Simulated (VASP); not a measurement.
# Na (Im-3m) in VASP: single point with r2SCAN

Aim: the single point of Na with r2SCAN.

Everything below comes from runs of VASP 6.6.1. Logs are shortened: lines on timing, memory, paths and dates and some standing lists are left out, and cuts for length are marked.

## Step 1: The cell of the first run

The structure is cubic, space group Im-3m (No. 229). Conventional cell: a = 4.230 Å, b = 4.230 Å, c = 4.230 Å, α = 90.00°, β = 90.00°, γ = 90.00°. Within 4.8 Å of Na (site symmetry m-3m) lie 14 Na at 3.66 to 4.23 Å.

## Step 2: Single point, r2SCAN

Contents of POSCAR:

```
Na
1.0
   -2.1150003074      2.1150003074      2.1150003074
    2.1150003074     -2.1150003074      2.1150003074
    2.1150003074      2.1150003074     -2.1150003074
Na
1
Direct
    0.0000000000      0.0000000000      0.0000000000
```

Contents of INCAR.step1:

```
ALGO     = Normal         # electronic algorithm
EDIFF    = 1E-5           # SCF threshold, eV
ENCUT    = 550            # plane-wave cutoff, eV
GGA      = PE             # functional
GGA_COMPAT= False        
ISMEAR   = 0              # smearing method
LASPH    = True           # aspherical terms in the spheres
LCHARG   = False          # write CHGCAR
LREAL    = False          # projectors in reciprocal space
LWAVE    = True           # write WAVECAR
NBANDS   = 10             # bands
NELM     = 120            # most SCF steps
PREC     = Accurate       # precision mode
SIGMA    = 0.05           # smearing width, eV
```

Contents of INCAR.step2:

```
ALGO     = Normal         # electronic algorithm
EDIFF    = 1E-6           # SCF threshold, eV
ENCUT    = 550            # plane-wave cutoff, eV
GGA_COMPAT= False        
ISIF     = 2              # what is computed and relaxed
ISMEAR   = 0              # smearing method
ISTART   = 1            
LASPH    = True           # aspherical terms in the spheres
LCHARG   = False          # write CHGCAR
LMIXTAU  = True         
LREAL    = False          # projectors in reciprocal space
LWAVE    = False          # write WAVECAR
METAGGA  = R2SCAN         # meta-GGA
NBANDS   = 10             # bands
NELM     = 120            # most SCF steps
PREC     = Accurate       # precision mode
SIGMA    = 0.05           # smearing width, eV
```

Contents of KPOINTS:

```
k-points
0
Gamma
  12 12 12
```

Potentials or basis: VASP PAW PBE potentials, release 64 (Na_pv).

Started as:

```bash
$ cat potpaw_PBE.64/Na_pv/POTCAR > POTCAR
$ cp INCAR.step1 INCAR
$ mpirun -np 1 vasp_std > vasp.out
$ cp INCAR.step2 INCAR
$ mpirun -np 1 vasp_std > vasp.out
```

OUTCAR:

```text
EDIFF = 1E-6
   ENCUT = 550
   ISIF = 2
   ISMEAR = 0
   ISTART = 1
   LASPH = True
   LREAL = False
   METAGGA = R2SCAN
   NELM = 120
   PREC = Accurate

 ion  position               nearest neighbor table
   1  0.000  0.000  0.000-

  LATTYP: Found a body centered cubic cell.
 ALAT       =     4.2300006148

  Lattice vectors:

 A1 = (  -2.1150003074,   2.1150003074,   2.1150003074)
 A2 = (   2.1150003074,  -2.1150003074,   2.1150003074)
 A3 = (   2.1150003074,   2.1150003074,  -2.1150003074)

Analysis of symmetry for initial positions (statically):
=====================================================================
 Subroutine PRICEL returns:
 Original cell was already a primitive cell.

 Routine SETGRP: Setting up the symmetry group for a
 body centered cubic supercell.

 Subroutine GETGRP returns: Found 48 space group operations
 (whereof 48 operations were pure point group operations)
 out of a pool of 48 trial point group operations.

The static configuration has the point symmetry O_h .

Analysis of symmetry for dynamics (positions and initial velocities):
=====================================================================
 Subroutine PRICEL returns:
 Original cell was already a primitive cell.

 Routine SETGRP: Setting up the symmetry group for a
 body centered cubic supercell.

 Subroutine GETGRP returns: Found 48 space group operations
 (whereof 48 operations were pure point group operations)
 out of a pool of 48 trial point group operations.

The dynamic configuration has the point symmetry O_h .

 Subroutine INISYM returns: Found 48 space group operations
 (whereof 48 operations are pure point group operations),
 and found     1 'primitive' translations

----------------------------------------------------------------------------------------

                                     Primitive cell

  volume of cell :      37.8435

  direct lattice vectors                    reciprocal lattice vectors
    -2.115000307  2.115000307  2.115000307     0.000000000  0.236406585  0.236406585
     2.115000307 -2.115000307  2.115000307     0.236406585  0.000000000  0.236406585
     2.115000307  2.115000307 -2.115000307     0.236406585  0.236406585  0.000000000

  length of vectors
     3.663287990  3.663287990  3.663287990     0.334329399  0.334329399  0.334329399

  position of ions in fractional coordinates (direct lattice)
     0.000000000  0.000000000  0.000000000

  ion indices of the primitive-cell ions
[... 78 lines left out ...]
   IBRION =     -1    ionic relax: 0-MD 1-quasi-New 2-CG
   NFREE  =      0    steps in history (QN), initial steepest desc. (CG)
   ISIF   =      2    stress and relaxation
   ISYM   =      2    0-nonsym 1-usesym 2-fastsym
   POTIM  = 0.5000    time-step for ionic-motion
   TEBEG  =    0.0;   TEEND  =   0.0 temperature during run
   PSTRESS=    0.0 pullay stress
   NELECT =       7.0000    total number of electrons
   NUPDOWN=      -1.0000    fix difference up-down
   EMIN   =  10.00;   EMAX   =-10.00  energy-range for DOS
   EFERMI =   0.00;   METHOD = LEGACY
   ISMEAR =     0;   SIGMA  =   0.05  broadening in eV -4-tet -1-fermi 0-gaus
   EFERMI_NEDOS =   21; number of points for ismear=-14 and -15
   IALGO  =     38    algorithm
   IMIX   =      4    mixing-type and parameters
     AMIX     =   0.40;   BMIX     =  1.00
     AMIX_MAG =   1.60;   BMIX_MAG =  1.00
  volume/ion in A,a.u.               =      37.84       255.38
  Fermi-wavevector in a.u.,A,eV,Ry     =   0.932775  1.762690 11.838020  0.870070
  Thomas-Fermi vector in A             =   2.059408
   LORBIT       =      0    0 simple, 1 ext, 2 COOP (PROOUT), +10 PAW based schemes
   METAGGA = R2SCAN    functional components
   LHFCALC =     F    Hartree Fock is set to
   AEXX    =    0.0000 exact exchange contribution
   IVDW    =     0    specifies the selected vdW correction
   LEPSILON=     F    determine dielectric tensor
   LRPA    =     F    only Hartree local field effects (RPA)
 non-spin polarized calculation
 Gauss-broadening in eV      SIGMA  =   0.05
  energy-cutoff  :      550.00
  volume of cell :       37.84
 maximum number of plane-waves:      1144
   NGX = 13   NGY = 13   NGZ = 13

 number of electron       7.0000011 magnetization

 Free energy of the ion-electron system (eV)
  ---------------------------------------------------
  ext. energy  EPLUGINS =         0.00000000
  ---------------------------------------------------
  free energy    TOTEN  =        -3.55205423 eV

  energy without entropy =       -3.55080310  energy(sigma->0) =       -3.55142867

 E-fermi :   0.2392     XC(G=0):  -6.8599

 val. band max:        0.2171395458   @ k =  -0.3333   0.4167   0.1667
 cond. band min:       0.3301832899   @ k =   0.3333   0.1667  -0.0000
 fundamental gap:      0.1130437442
 Fermi energy:         0.2391975849

 k-point     1 :       0.0000    0.0000    0.0000
  band No.  band energies     occupation
      1     -25.7392      2.00000
      2     -25.7392      2.00000
      3     -25.7392      2.00000
      4      -3.1547      2.00000
      5      12.5732      0.00000
      6      12.5732      0.00000
      7      12.5733      0.00000
      8      13.7718      0.00000
      9      13.7718      0.00000
     10      14.3787      0.00000
[... 287 lines left out ...]
 k-point    24 :       0.4167    0.0833    0.0833
  band No.  band energies     occupation
      1     -25.7704      2.00000
      2     -25.7517      2.00000
      3     -25.7413      2.00000
      4       1.2409      0.00000
      5       1.9307      0.00000
      6       6.8330      0.00000
      7       8.2761      0.00000
      8      12.7139      0.00000
      9      13.6414      0.00000
     10      17.5225      0.00000

 [... further k-points ...]

------------------------ aborting loop because EDIFF is reached ----------------------------------------

  FORCE on cell =-STRESS in cart. coord.  units (eV):
  Direction    XX          YY          ZZ          XY          YZ          ZX
  --------------------------------------------------------------------------------------
  -------------------------------------------------------------------------------------
  Total        0.0114234      0.0114234      0.0114234     -0.0000000      0.0000000     -0.0000000
  in kB        0.4836320      0.4836320      0.4836320     -0.0000000      0.0000000     -0.0000000
  external PRESSURE =       0.4836320 kB  Pullay stress =       0.0000000 kB

 VOLUME and BASIS-vectors are now :
 -----------------------------------------------------------------------------
  energy-cutoff  :      550.00
  volume of cell :       37.84
      direct lattice vectors                 reciprocal lattice vectors
    -2.115000307  2.115000307  2.115000307     0.000000000  0.236406585  0.236406585
     2.115000307 -2.115000307  2.115000307     0.236406585  0.000000000  0.236406585
     2.115000307  2.115000307 -2.115000307     0.236406585  0.236406585  0.000000000

 POSITION                                       TOTAL-FORCE (eV/Angst)
 -----------------------------------------------------------------------------------
      0.00000      0.00000      0.00000         0.000000      0.000000      0.000000
 -----------------------------------------------------------------------------------
    total drift:                               -0.000000     -0.000000     -0.000000

  FREE ENERGIE OF THE ION-ELECTRON SYSTEM (eV)
  ---------------------------------------------------
  free  energy   TOTEN  =        -3.5520542319 eV

  energy  without entropy=       -3.5508031006  energy(sigma->0) =       -3.55142867
```

It took 56 s on 1 thread of Intel Xeon 8481C, shared host; peak memory 0.17 GiB.

What came out:

* Free energy: -3.5521 eV
* Pressure: 0.0 GPa
* Band gap on the k mesh: zero (an odd number of electrons rules out a gap without spin polarisation)

Levels at points of the mesh, in eV from the Fermi level:
```csv
k point,band 1,band 2,band 3,band 4,band 5,band 6,band 7
"(0.00, 0.00, 0.00)",-25.98,-25.98,-25.98,-3.39,12.33,12.33,12.33
"(0.50, 0.00, 0.00)",-26.01,-25.99,-25.98,0.77,1.46,8.63,9.93
"(0.50, 0.50, 0.50)",-26.00,-26.00,-26.00,4.72,4.72,5.28,5.28
```

Caveat: the PAW data sets were made with another functional, which shifts forces and pressure a little.

The gap in the log of VASP goes by the Fermi energy; the results here count the filled bands.